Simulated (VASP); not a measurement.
# CaO (I4/mmm) in VASP: single point with PBEsol

Aim: the single point of CaO with PBEsol.

Program: VASP 6.6.1. These are calculated values, not measurements. Logs are shortened: lines on timing, memory, paths and dates and some standing lists are left out, and cuts for length are marked.

## Step 1: The cell of the first run

Symmetry: I4/mmm, No. 139, tetragonal system. Conventional cell: a = 3.550 Å, b = 3.550 Å, c = 17.101 Å, α = 90.00°, β = 90.00°, γ = 90.00°. Ca (site symmetry 4mm) has 5 O at 2.47 to 2.57 Å within 3.3 Å. Within 3.3 Å of O (site symmetry 4mm) lie 5 Ca at 2.47 to 2.57 Å and 4 O at 3.18 Å.

## Step 2: Single point, PBEsol (strained and its atoms moved)

INCAR

```
SYSTEM = CaO
ALGO = Normal
EDIFF = 1E-7
ENCUT = 520
GGA = PS
ISIF = 2
ISMEAR = 0
LASPH = .True.
LCHARG = .False.
LREAL = .False.
LWAVE = .False.
NBANDS = 24
NELM = 100
PREC = Accurate
SIGMA = 0.02
```

KPOINTS

```
k-points
0
Gamma
  12 12 12
  0 0 0
```

POSCAR

```
CaO
1.0
   -1.7749462479      1.7749462479      8.5505256902
    1.7749462479     -1.7749462479      8.5505256902
    1.7749462479      1.7749462479     -8.5505256902
Ca O
2 2
Direct
    0.3378074155      0.3378074155      0.0000000000
    0.6621925845      0.6621925845      0.0000000000
    0.1931384181      0.1931384181      0.0000000000
    0.8068615819      0.8068615819      0.0000000000
```

Potentials or basis: VASP PAW PBE potentials, release 64 (Ca_sv, O).

On the command line:

```
> cat potpaw_PBE.64/Ca_sv/POTCAR potpaw_PBE.64/O/POTCAR > POTCAR
> mpirun -np 1 vasp_std > vasp.out
```

OUTCAR:

```text
SYSTEM = CaO
   EDIFF = 1E-7
   ENCUT = 520
   GGA = PS
   ISIF = 2
   ISMEAR = 0
   LASPH = .True.
   LREAL = .False.
   NELM = 100
   PREC = Accurate

 ion  position               nearest neighbor table
   1  0.338  0.338  0.000-   3 2.47   4 2.57   4 2.57   4 2.57   4 2.57
   2  0.662  0.662  0.000-   4 2.47   3 2.57   3 2.57   3 2.57   3 2.57
   3  0.193  0.193  0.000-   1 2.47   2 2.57   2 2.57   2 2.57   2 2.57
   4  0.807  0.807  0.000-   2 2.47   1 2.57   1 2.57   1 2.57   1 2.57

  LATTYP: Found a body centered tetragonal cell.
 ALAT       =     3.5498924958
 C/A-ratio  =     4.8173434549

  Lattice vectors:

 A1 = (  -1.7749462479,   1.7749462479,   8.5505256902)
 A2 = (   1.7749462479,  -1.7749462479,   8.5505256902)
 A3 = (   1.7749462479,   1.7749462479,  -8.5505256902)

Analysis of symmetry for initial positions (statically):
=====================================================================
 Subroutine PRICEL returns:
 Original cell was already a primitive cell.

 Routine SETGRP: Setting up the symmetry group for a
 body centered tetragonal supercell.

 Subroutine GETGRP returns: Found 16 space group operations
 (whereof 16 operations were pure point group operations)
 out of a pool of 16 trial point group operations.

The static configuration has the point symmetry D_4h.

Analysis of symmetry for dynamics (positions and initial velocities):
=====================================================================
 Subroutine PRICEL returns:
 Original cell was already a primitive cell.

 Routine SETGRP: Setting up the symmetry group for a
 body centered tetragonal supercell.

 Subroutine GETGRP returns: Found 16 space group operations
 (whereof 16 operations were pure point group operations)
 out of a pool of 16 trial point group operations.

The dynamic configuration has the point symmetry D_4h.

 Subroutine INISYM returns: Found 16 space group operations
 (whereof 16 operations are pure point group operations),
 and found     1 'primitive' translations

----------------------------------------------------------------------------------------

                                     Primitive cell

  volume of cell :     107.7515

  direct lattice vectors                    reciprocal lattice vectors
    -1.774946248  1.774946248  8.550525690     0.000000000  0.281698671  0.058475937
     1.774946248 -1.774946248  8.550525690     0.281698671  0.000000000  0.058475937
     1.774946248  1.774946248 -8.550525690     0.281698671  0.281698671  0.000000000

  length of vectors
     8.911361172  8.911361172  8.911361172     0.287703974  0.287703974  0.398382082

  position of ions in fractional coordinates (direct lattice)
     0.337807416  0.337807416  0.000000000
     0.662192584  0.662192584  0.000000000
     0.193138418  0.193138418  0.000000000
     0.806861582  0.806861582  0.000000000

  ion indices of the primitive-cell ions
   primitive index   ion index
                 1           1
                 2           2
                 3           3
                 4           4

----------------------------------------------------------------------------------------

 KPOINTS: k-points

Automatic generation of k-mesh.
 Grid dimensions read from file:
 generate k-points for:   12   12   12

 Generating k-lattice:

  Cartesian coordinates                     Fractional coordinates (reciprocal lattice)
     0.000000000  0.023474889  0.004872995     0.083333333  0.000000000  0.000000000
     0.023474889  0.000000000  0.004872995     0.000000000  0.083333333  0.000000000
     0.023474889  0.023474889  0.000000000     0.000000000  0.000000000  0.083333333

  Length of vectors
     0.023975331  0.023975331  0.033198507

  Shift w.r.t. Gamma in fractional coordinates (k-lattice)
     0.000000000  0.000000000  0.000000000

 Subroutine IBZKPT returns following result:
 ===========================================

 Found    163 irreducible k-points:

 Following reciprocal coordinates:
            Coordinates               Weight
  0.000000  0.000000  0.000000      1.000000
  0.083333  0.000000  0.000000      8.000000
  0.166667  0.000000  0.000000      8.000000
  0.250000  0.000000  0.000000      8.000000
  0.333333 -0.000000  0.000000      8.000000
  0.416667  0.000000  0.000000      8.000000
[... 16 lines left out ...]
  0.500000  0.166667  0.000000     16.000000
 -0.416667  0.166667  0.000000     16.000000
 [... further k-points ...]
   k-points           NKPTS =    163   k-points in BZ     NKDIM =    163   number of bands    NBANDS=     24
   number of dos      NEDOS =    301   number of ions     NIONS =      4
   total plane-waves  NPLWV = 343000
   dimension x,y,z NGX =    70 NGY =   70 NGZ =   70
   dimension x,y,z NGXF=   140 NGYF=  140 NGZF=  140
   ions per type =               2   2
   NGX,Y,Z   is equivalent  to a cutoff of  13.06, 13.06, 13.06 a.u.
   NGXF,Y,Z  is equivalent  to a cutoff of  26.12, 26.12, 26.12 a.u.
 SYSTEM =  CaO
   PREC   = accura    normal or accurate (medium, high low for compatibility)
   ISTART =      0    job   : 0-new  1-cont  2-samecut
   ICHARG =      2    charge: 1-file 2-atom 10-const
   ISPIN  =      1    spin polarized calculation?
   LNONCOLLINEAR =      F non collinear calculations
   LSORBIT =      F    spin-orbit coupling
   LASPH  =      T    aspherical Exc in radial PAW
   ENCUT  =  520.0 eV  38.22 Ry    6.18 a.u.  16.57 16.57 16.57*2*pi/ulx,y,z
   NELM   =    100;   NELMIN=  2; NELMDL= -5     # of ELM steps
   EDIFF  = 0.1E-06   stopping-criterion for ELM
   LREAL  =      F    real-space projection
   EDIFFG = 0.1E-05   stopping-criterion for IOM
   NSW    =      0    number of steps for IOM
   IBRION =     -1    ionic relax: 0-MD 1-quasi-New 2-CG
   NFREE  =      0    steps in history (QN), initial steepest desc. (CG)
   ISIF   =      2    stress and relaxation
   ISYM   =      2    0-nonsym 1-usesym 2-fastsym
   POTIM  = 0.5000    time-step for ionic-motion
   TEBEG  =    0.0;   TEEND  =   0.0 temperature during run
   PSTRESS=    0.0 pullay stress
   NELECT =      32.0000    total number of electrons
   NUPDOWN=      -1.0000    fix difference up-down
   EMIN   =  10.00;   EMAX   =-10.00  energy-range for DOS
   EFERMI =   0.00;   METHOD = LEGACY
   ISMEAR =     0;   SIGMA  =   0.02  broadening in eV -4-tet -1-fermi 0-gaus
   EFERMI_NEDOS =   21; number of points for ismear=-14 and -15
   IALGO  =     38    algorithm
   IMIX   =      4    mixing-type and parameters
     AMIX     =   0.40;   BMIX     =  1.00
     AMIX_MAG =   1.60;   BMIX_MAG =  1.00
  volume/ion in A,a.u.               =      26.94       181.79
  Fermi-wavevector in a.u.,A,eV,Ry     =   1.092238  2.064030 16.231516  1.192983
  Thomas-Fermi vector in A             =   2.228499
   LORBIT       =      0    0 simple, 1 ext, 2 COOP (PROOUT), +10 PAW based schemes
   GGA     = PS    functional components
   LHFCALC =     F    Hartree Fock is set to
   AEXX    =    0.0000 exact exchange contribution
   IVDW    =     0    specifies the selected vdW correction
   LEPSILON=     F    determine dielectric tensor
   LRPA    =     F    only Hartree local field effects (RPA)
 non-spin polarized calculation
 Gauss-broadening in eV      SIGMA  =   0.02
  energy-cutoff  :      520.00
  volume of cell :      107.75
 maximum number of plane-waves:      2936
 NGX is ok and might be reduce to    70

 number of electron      31.9999996 magnetization

 Free energy of the ion-electron system (eV)
  ---------------------------------------------------
  ext. energy  EPLUGINS =         0.00000000
  ---------------------------------------------------
  free energy    TOTEN  =       -23.69639148 eV

  energy without entropy =      -23.69631020  energy(sigma->0) =      -23.69635084

 E-fermi :   0.2558     XC(G=0):  -7.3561

 val. band max:        0.2396802470   @ k =   0.5000   0.5000   0.5000
 cond. band min:       0.2947036206   @ k =  -0.1667  -0.1667   0.1667
 fundamental gap:      0.0550233736
 Fermi energy:         0.2558042490

 k-point     1 :       0.0000    0.0000    0.0000
  band No.  band energies     occupation
      1     -39.0265      2.00000
      2     -39.0159      2.00000
      3     -20.3174      2.00000
      4     -20.1791      2.00000
      5     -19.9623      2.00000
      6     -19.9623      2.00000
[... 16 lines left out ...]
     23       6.3020      0.00000
     24       6.3020      0.00000

 k-point     2 :       0.0833    0.0000    0.0000
  band No.  band energies     occupation
      1     -39.0251      2.00000
      2     -39.0149      2.00000
      3     -20.3147      2.00000
      4     -20.1802      2.00000
      5     -19.9816      2.00000
      6     -19.9602      2.00000
[... 16 lines left out ...]
     23       6.2242      0.00000
     24       6.2669      0.00000

 k-point     3 :       0.1667    0.0000    0.0000
  band No.  band energies     occupation
      1     -39.0214      2.00000
      2     -39.0122      2.00000
      3     -20.3079      2.00000
      4     -20.1848      2.00000
      5     -20.0322      2.00000
      6     -20.0111      2.00000
[... 16 lines left out ...]
     23       6.0201      0.00000
     24       6.2202      0.00000
[... 514 lines left out ...]
 k-point    23 :       0.5000    0.1667    0.0000
  band No.  band energies     occupation
      1     -38.9993      2.00000
      2     -38.9993      2.00000
      3     -20.2736      2.00000
      4     -20.2733      2.00000
      5     -20.1549      2.00000
      6     -20.1546      2.00000
[... 16 lines left out ...]
     23       6.5282      0.00000
     24       6.7217      0.00000

 k-point    24 :      -0.4167    0.1667    0.0000
  band No.  band energies     occupation
      1     -39.0016      2.00000
      2     -38.9992      2.00000
      3     -20.2792      2.00000
      4     -20.2518      2.00000
      5     -20.1486      2.00000
      6     -20.1471      2.00000
[... 16 lines left out ...]
     23       6.5074      0.00000
     24       6.5445      0.00000

 [... further k-points ...]

------------------------ aborting loop because EDIFF is reached ----------------------------------------

  FORCE on cell =-STRESS in cart. coord.  units (eV):
  Direction    XX          YY          ZZ          XY          YZ          ZX
  --------------------------------------------------------------------------------------
  -------------------------------------------------------------------------------------
  Total       -7.6569863     -7.6569863     -6.8284843      0.0000000     -0.0000000      0.0000000
  in kB     -113.8531979   -113.8531979   -101.5340424      0.0000000     -0.0000000      0.0000000
  external PRESSURE =    -109.7468127 kB  Pullay stress =       0.0000000 kB

 VOLUME and BASIS-vectors are now :
 -----------------------------------------------------------------------------
  energy-cutoff  :      520.00
  volume of cell :      107.75
      direct lattice vectors                 reciprocal lattice vectors
    -1.774946248  1.774946248  8.550525690     0.000000000  0.281698671  0.058475937
     1.774946248 -1.774946248  8.550525690     0.281698671  0.000000000  0.058475937
     1.774946248  1.774946248 -8.550525690     0.281698671  0.281698671  0.000000000

 POSITION                                       TOTAL-FORCE (eV/Angst)
 -----------------------------------------------------------------------------------
      0.00000      0.00000      5.77686         0.000000      0.000000     -3.333391
      0.00000      0.00000     11.32419        -0.000000     -0.000000      3.333391
      0.00000      0.00000      3.30287         0.000000      0.000000     -1.762045
      0.00000      0.00000     13.79818         0.000000      0.000000      1.762045
 -----------------------------------------------------------------------------------
    total drift:                                0.000000      0.000000      0.000000

  FREE ENERGIE OF THE ION-ELECTRON SYSTEM (eV)
  ---------------------------------------------------
  free  energy   TOTEN  =       -23.6963914817 eV

  energy  without entropy=      -23.6963101981  energy(sigma->0) =      -23.69635084
```

Wall time 36 min (1 thread of Intel Xeon 6975P-C (Granite Rapids), shared host); peak memory 0.9 GiB.

Results:

```
Free energy            : -23.6964 eV
Pressure               : -11.0 GPa
Largest force          : 3.333 eV/Å
Band gap on the k mesh : zero (filled and empty bands touch)
```

Forces on the atoms (eV/Å):
```
Ca   0.000  0.000 -3.333
Ca   0.000  0.000  3.333
O    0.000  0.000 -1.762
O    0.000  0.000  1.762
```

Stress tensor (GPa, compression positive):
```
-11.39   0.00   0.00
  0.00 -11.39   0.00
  0.00   0.00 -10.15
```

Caveat: the cell differs from its parent crystal (strained and its atoms moved); the cell stands under tension; semilocal functionals underestimate gaps, and a narrow one can read as zero; the PAW data sets were made with another functional, which shifts forces and pressure a little.

The gap in the log of VASP goes by the Fermi energy; the results here count the filled bands.